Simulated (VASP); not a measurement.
Runs of VASP 6.6.1 on CaO. The structure is that of space group P6_3/mmc (No. 194), or close to it. The cells are those of the table. 

```tsv
cell	gap on the mesh (eV)	pressure (GPa)
a = 4.192, b = 4.192, c = 5.024 Å, angles 90.0, 90.0, 120.0°, 4 atoms	(a)	-13.5
a = 4.192, b = 4.192, c = 4.546 Å, angles 90.0, 90.0, 120.0°, 4 atoms	2.48	-6.0
a = 3.892, b = 3.892, c = 4.785 Å, angles 90.0, 90.0, 120.0°, 4 atoms	3.25	-0.6
a = 3.992, b = 3.992, c = 4.546 Å, angles 90.0, 90.0, 120.0°, 4 atoms	(c)	0.6
a = 3.792, b = 3.792, c = 4.904 Å, angles 90.0, 90.0, 120.0°, 4 atoms	3.47	(b)
```

Alike in all rows: task single point; level LDA; potentials or basis VASP PAW LDA potentials, release 64 (Ca_sv, O); no spin polarisation; k mesh 9 × 9 × 6; cutoff (eV) 520; smearing gaussian 0.05 eV.

Q: Fill in the values left out.

A: (a) 2.51; (b) 3.0; (c) 2.94.

Caveats: the cell stands under tension (at least some runs); the stress differs along the axes, from -10 to 1 GPa (at least some runs); the stress differs along the axes, from -2 to 7 GPa (at least some runs); the stress differs along the axes, from -5 to 7 GPa (at least some runs).

A k mesh can miss the band edges.

Cost: 5 timed runs behind this (LDA single point; inputs of 4 atoms) took 70 to 87 s of wall time each (median 77 s), on one MPI rank of virtual AMD Turin. Launch command: `mpirun -np 1 vasp_std > vasp.out`. The hosts were shared, so the times are rough.
